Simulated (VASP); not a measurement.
# MoS2 in VASP: single point with PBEsol+D4

Aim: the single point of MoS2 with PBEsol+D4.

Everything below comes from runs of VASP 6.6.1. Logs are shortened: lines on timing, memory, paths and dates and some standing lists are left out, and cuts for length are marked.

## (1) The cell of the first run

The cell holds a slab with vacuum, 3 atoms: a = 3.199 Å, b = 3.199 Å, c = 25.920 Å, α = 90.00°, β = 90.00°, γ = 120.00°.

## (2) Single point, PBEsol+D4

Contents of INCAR:

```
SYSTEM = MoS2
ALGO = Normal
DIPOL = 0.5 0.5 0.359
EDIFF = 1E-6
ENCUT = 400
GGA = PS
GGA_COMPAT = .False.
IDIPOL = 3
ISIF = 2
ISMEAR = 0
IVDW = 13
LASPH = .True.
LCHARG = .True.
LDIPOL = .True.
LELF = .True.
LREAL = .False.
LVACPOTAV = .True.
LVHAR = .True.
LWAVE = .False.
NBANDS = 20
NELM = 120
NELMDL = -8
PREC = Accurate
SIGMA = 0.04
```

Contents of KPOINTS:

```
k-points
0
Gamma
  12 12 1
  0 0 0
```

Contents of POSCAR:

```
MoS2
1.0
    3.1988338854      0.0000000000      0.0000000000
   -1.5994169427      2.7702714073      0.0000000000
    0.0000000000      0.0000000000     25.9200000000
S Mo
2 1
Direct
    0.6666666667      0.3333333333      0.2993710047
    0.6666666667      0.3333333333      0.4178488369
    0.3333333333      0.6666666667      0.3586342269
```

Potentials or basis: VASP PAW PBE potentials, release 64 (S, Mo_sv).

The run is started by

```console
$ cat potpaw_PBE.64/S/POTCAR potpaw_PBE.64/Mo_sv/POTCAR > POTCAR
$ mpirun -np 1 vasp_std > vasp.out
```

OUTCAR:

```text
SYSTEM = MoS2
   EDIFF = 1E-6
   ENCUT = 400
   GGA = PS
   ISIF = 2
   ISMEAR = 0
   IVDW = 13
   LASPH = .True.
   LREAL = .False.
   NELM = 120
   NELMDL = -8
   PREC = Accurate

 ion  position               nearest neighbor table
   1  0.667  0.333  0.299-   3 2.40   3 2.40   3 2.40
   2  0.667  0.333  0.418-   3 2.40   3 2.40   3 2.40
   3  0.333  0.667  0.359-   2 2.40   2 2.40   2 2.40   1 2.40   1 2.40   1 2.40

  LATTYP: Found a hexagonal cell.
 ALAT       =     3.1988338854
 C/A-ratio  =     8.1029528036

  Lattice vectors:

 A1 = (   3.1988338854,   0.0000000000,   0.0000000000)
 A2 = (  -1.5994169427,   2.7702714073,   0.0000000000)
 A3 = (   0.0000000000,   0.0000000000,  25.9200000000)

Analysis of symmetry for initial positions (statically):
=====================================================================
 Subroutine PRICEL returns:
 Original cell was already a primitive cell.

 Routine SETGRP: Setting up the symmetry group for a
 hexagonal supercell.

 Subroutine GETGRP returns: Found  6 space group operations
 (whereof  6 operations were pure point group operations)
 out of a pool of 24 trial point group operations.

The static configuration has the point symmetry C_3v.

Analysis of symmetry for dynamics (positions and initial velocities):
=====================================================================
 Subroutine PRICEL returns:
 Original cell was already a primitive cell.

 Routine SETGRP: Setting up the symmetry group for a
 hexagonal supercell.

 Subroutine GETGRP returns: Found  6 space group operations
 (whereof  6 operations were pure point group operations)
 out of a pool of 24 trial point group operations.

The dynamic configuration has the point symmetry C_3v.

 Subroutine INISYM returns: Found  6 space group operations
 (whereof  6 operations are pure point group operations),
 and found     1 'primitive' translations

----------------------------------------------------------------------------------------

                                     Primitive cell

  volume of cell :     229.6937

  direct lattice vectors                    reciprocal lattice vectors
     3.198833885  0.000000000  0.000000000     0.312613920  0.180487731  0.000000000
    -1.599416943  2.770271407  0.000000000     0.000000000  0.360975462  0.000000000
     0.000000000  0.000000000 25.920000000     0.000000000  0.000000000  0.038580247

  length of vectors
     3.198833885  3.198833885 25.920000000     0.360975462  0.360975462  0.038580247

  position of ions in fractional coordinates (direct lattice)
     0.666666667  0.333333333  0.299371005
     0.666666667  0.333333333  0.417848837
     0.333333333  0.666666667  0.358634227

  ion indices of the primitive-cell ions
   primitive index   ion index
                 1           1
                 2           2
                 3           3

----------------------------------------------------------------------------------------

 KPOINTS: k-points

Automatic generation of k-mesh.
 Grid dimensions read from file:
 generate k-points for:   12   12    1

 Generating k-lattice:

  Cartesian coordinates                     Fractional coordinates (reciprocal lattice)
     0.026051160  0.015040644  0.000000000     0.083333333  0.000000000  0.000000000
     0.000000000  0.030081288  0.000000000     0.000000000  0.083333333  0.000000000
     0.000000000  0.000000000  0.038580247     0.000000000  0.000000000  1.000000000

  Length of vectors
     0.030081288  0.030081288  0.038580247

  Shift w.r.t. Gamma in fractional coordinates (k-lattice)
     0.000000000  0.000000000  0.000000000

 Subroutine IBZKPT returns following result:
 ===========================================

 Found     19 irreducible k-points:

 Following reciprocal coordinates:
            Coordinates               Weight
  0.000000  0.000000  0.000000      1.000000
  0.083333  0.000000  0.000000      6.000000
  0.166667  0.000000  0.000000      6.000000
  0.250000 -0.000000  0.000000      6.000000
  0.333333  0.000000  0.000000      6.000000
  0.416667  0.000000  0.000000      6.000000
[... 11 lines left out ...]
  0.333333  0.250000  0.000000     12.000000
  0.333333  0.333333  0.000000      2.000000
   k-points           NKPTS =     19   k-points in BZ     NKDIM =     19   number of bands    NBANDS=     20
   number of dos      NEDOS =    301   number of ions     NIONS =      3
   total plane-waves  NPLWV = 103680
   dimension x,y,z NGX =    24 NGY =   24 NGZ =  180
   dimension x,y,z NGXF=    48 NGYF=   48 NGZF=  360
   ions per type =               2   1
   NGX,Y,Z   is equivalent  to a cutoff of  12.47, 12.47, 11.54 a.u.
   NGXF,Y,Z  is equivalent  to a cutoff of  24.95, 24.95, 23.09 a.u.
 SYSTEM =  MoS2
   PREC   = accura    normal or accurate (medium, high low for compatibility)
   ISTART =      0    job   : 0-new  1-cont  2-samecut
   ICHARG =      2    charge: 1-file 2-atom 10-const
   ISPIN  =      1    spin polarized calculation?
   LNONCOLLINEAR =      F non collinear calculations
   LSORBIT =      F    spin-orbit coupling
   LASPH  =      T    aspherical Exc in radial PAW
   ENCUT  =  400.0 eV  29.40 Ry    5.42 a.u.   5.22  5.22 42.27*2*pi/ulx,y,z
   NELM   =    120;   NELMIN=  2; NELMDL= -8     # of ELM steps
   EDIFF  = 0.1E-05   stopping-criterion for ELM
   LREAL  =      F    real-space projection
   EDIFFG = 0.1E-04   stopping-criterion for IOM
   NSW    =      0    number of steps for IOM
   IBRION =     -1    ionic relax: 0-MD 1-quasi-New 2-CG
   NFREE  =      0    steps in history (QN), initial steepest desc. (CG)
   ISIF   =      2    stress and relaxation
   ISYM   =      2    0-nonsym 1-usesym 2-fastsym
   POTIM  = 0.5000    time-step for ionic-motion
   TEBEG  =    0.0;   TEEND  =   0.0 temperature during run
   PSTRESS=    0.0 pullay stress
   NELECT =      26.0000    total number of electrons
   NUPDOWN=      -1.0000    fix difference up-down
   EMIN   =  10.00;   EMAX   =-10.00  energy-range for DOS
   EFERMI =   0.00;   METHOD = LEGACY
   ISMEAR =     0;   SIGMA  =   0.04  broadening in eV -4-tet -1-fermi 0-gaus
   EFERMI_NEDOS =   21; number of points for ismear=-14 and -15
   IALGO  =     38    algorithm
   IMIX   =      4    mixing-type and parameters
     AMIX     =   0.40;   BMIX     =  1.00
     AMIX_MAG =   1.60;   BMIX_MAG =  1.00
  volume/ion in A,a.u.               =      76.56       516.68
  Fermi-wavevector in a.u.,A,eV,Ry     =   0.791923  1.496517  8.532785  0.627142
  Thomas-Fermi vector in A             =   1.897559
   LORBIT       =      0    0 simple, 1 ext, 2 COOP (PROOUT), +10 PAW based schemes
   GGA     = PS    functional components
   LHFCALC =     F    Hartree Fock is set to
   AEXX    =    0.0000 exact exchange contribution
   IVDW    =    13    specifies the selected vdW correction
   LEPSILON=     F    determine dielectric tensor
   LRPA    =     F    only Hartree local field effects (RPA)
 non-spin polarized calculation
 Gauss-broadening in eV      SIGMA  =   0.04
  energy-cutoff  :      400.00
  volume of cell :      229.69
 maximum number of plane-waves:      4212
 NGX is ok and might be reduce to    24
   NGX = 11   NGY = 11   NGZ = 85

 dipolmoment           0.000000      0.000000     -0.000004 electrons x Angstroem

 number of electron      26.0000001 magnetization

 dipolmoment           0.000000      0.000000      0.000052 electrons x Angstroem

 Free energy of the ion-electron system (eV)
  ---------------------------------------------------
  ext. energy  EPLUGINS =         0.00000000
  ---------------------------------------------------
  free energy    TOTEN  =       -23.39261199 eV

  energy without entropy =      -23.39261199  energy(sigma->0) =      -23.39261199

 E-fermi :  -2.7122     XC(G=0):  -2.9456

 val. band max:       -2.8867895082   @ k =   0.0000   0.0000   0.0000
 cond. band min:      -1.4763867876   @ k =   0.3333   0.3333   0.0000
 fundamental gap:      1.4104027206
 Fermi energy:        -2.7121610054

 k-point     1 :       0.0000    0.0000    0.0000
  band No.  band energies     occupation
      1     -63.7760      2.00000
      2     -37.9519      2.00000
      3     -37.7611      2.00000
      4     -37.7611      2.00000
      5     -17.1077      2.00000
      6     -15.7041      2.00000
[... 12 lines left out ...]
     19       2.7020      0.00000
     20       3.0109      0.00000

 k-point     2 :       0.0833    0.0000    0.0000
  band No.  band energies     occupation
      1     -63.7736      2.00000
      2     -37.9470      2.00000
      3     -37.7861      2.00000
      4     -37.7667      2.00000
      5     -17.0057      2.00000
      6     -15.6651      2.00000
[... 12 lines left out ...]
     19       2.8359      0.00000
     20       3.2345      0.00000

 k-point     3 :       0.1667    0.0000    0.0000
  band No.  band energies     occupation
      1     -63.7671      2.00000
      2     -37.9337      2.00000
      3     -37.8538      2.00000
      4     -37.7822      2.00000
      5     -16.7159      2.00000
      6     -15.5546      2.00000
[... 12 lines left out ...]
     19       3.2269      0.00000
     20       3.6637      0.00000

 k-point     4 :       0.2500   -0.0000    0.0000
  band No.  band energies     occupation
      1     -63.7581      2.00000
      2     -37.9452      2.00000
      3     -37.9153      2.00000
      4     -37.8033      2.00000
      5     -16.2886      2.00000
      6     -15.3928      2.00000
[... 314 lines left out ...]
 k-point    18 :       0.3333    0.2500    0.0000
  band No.  band energies     occupation
      1     -63.7368      2.00000
      2     -38.0623      2.00000
      3     -37.9498      2.00000
      4     -37.8718      2.00000
      5     -15.0762      2.00000
      6     -14.9061      2.00000
[... 12 lines left out ...]
     19       5.2043      0.00000
     20       6.3110      0.00000

 k-point    19 :       0.3333    0.3333    0.0000
  band No.  band energies     occupation
      1     -63.7356      2.00000
      2     -38.0361      2.00000
      3     -37.9911      2.00000
      4     -37.8694      2.00000
      5     -15.0002      2.00000
      6     -14.8680      2.00000
[... 12 lines left out ...]
     19       4.6596      0.00000
     20       6.6078      0.00000

------------------------ aborting loop because EDIFF is reached ----------------------------------------

  DFT-D4 for vdW energy calculation

  Edisp (eV):   -0.49318

  FORCE on cell =-STRESS in cart. coord.  units (eV):
  Direction    XX          YY          ZZ          XY          YZ          ZX
  --------------------------------------------------------------------------------------
  -------------------------------------------------------------------------------------
  Total      -2.18234    -2.18234    -0.04783     0.00000     0.00000     0.00000
  in kB     -15.22246   -15.22246    -0.33364     0.00000     0.00000     0.00000
  external pressure =      -10.26 kB  Pullay stress =        0.00 kB

 VOLUME and BASIS-vectors are now :
 -----------------------------------------------------------------------------
  energy-cutoff  :      400.00
  volume of cell :      229.69
      direct lattice vectors                 reciprocal lattice vectors
     3.198833885  0.000000000  0.000000000     0.312613920  0.180487731  0.000000000
    -1.599416943  2.770271407  0.000000000     0.000000000  0.360975462  0.000000000
     0.000000000  0.000000000 25.920000000     0.000000000  0.000000000  0.038580247

 POSITION                                       TOTAL-FORCE (eV/Angst)
 -----------------------------------------------------------------------------------
      1.59942      0.92342      7.75970         0.000000      0.000000     -0.008909
      1.59942      0.92342     10.83064        -0.000000      0.000000      0.028202
     -0.00000      1.84685      9.29580        -0.000000     -0.000000     -0.019293
 -----------------------------------------------------------------------------------
    total drift:                                0.000000     -0.000000     -0.000118

  FREE ENERGIE OF THE ION-ELECTRON SYSTEM (eV)
  ---------------------------------------------------
  free  energy   TOTEN  =       -23.8857951464 eV

  energy  without entropy=      -23.8857951464  energy(sigma->0) =      -23.88579515

 vacuum level on the upper side and lower side of the slab         2.975         2.974
```

Run time: 87 s. Hardware: 1 thread of Intel Xeon 8481C, shared host; peak memory 0.3 GiB.

Results:

```
Free energy                : -23.8858 eV
Largest force              : 0.028 eV/Å
Band gap on the k mesh     : 1.41 eV (least direct gap 1.59 eV)
Dispersion energy per atom : -0.164 eV
```

Forces on the atoms (eV/Å):
```
S    0.000  0.000 -0.009
S    0.000  0.000  0.028
Mo   0.000  0.000 -0.019
```

Caveat: the PAW data sets were made with another functional, which shifts forces and pressure a little.
